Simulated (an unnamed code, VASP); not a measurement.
# One calculation of Hg, two programs

```
CELL_PARAMETERS angstrom
0.00000 3.17772 3.17772
3.17772 0.00000 3.17772
3.17772 3.17772 0.00000
ATOMIC_POSITIONS crystal
Hg 0.87500 0.87500 0.87500
Hg 0.12500 0.12500 0.12500
```

Alike in both runs: functional LDA; k mesh 12 × 12 × 12; occupations fermi-dirac, width 0.05 eV; non-collinear spin, spin-orbit coupling.

The unnamed code relaxed the structure, and its values are those at the end. VASP's run is a single point on that final structure, the one shown.

|  | VASP | unnamed code |
| --- | --- | --- |
| version | VASP 6.6.1 | unnamed code |
| potentials or method | VASP PAW LDA potentials, release 64 (Hg), cutoff 520 eV | all-electron LAPW |

|  | VASP | unnamed code | unnamed code less VASP |
| --- | --- | --- | --- |
| pressure (GPa) | 0.9 | 0.0 | -0.87 |

LDA's correlation is that of Perdew and Zunger in VASP and of Perdew and Wang (1992) in the unnamed code. The unnamed code ran all-electron here, and VASP with PAW potentials.

Time and hardware:

- unnamed code: 7.2 min of wall time on 2 threads of an Arm Neoverse V1, started by `dft run input.yaml --threads 2 --pin off --max-ram 6144MiB --backend cpu --events-out ev --progress --plain --runs-dir out`.

Each run was timed once on a shared host, so it is rough. The unnamed code's time covers its whole relaxation, of 2 steps. The unnamed code was a development build. These times show the scale of the cost.
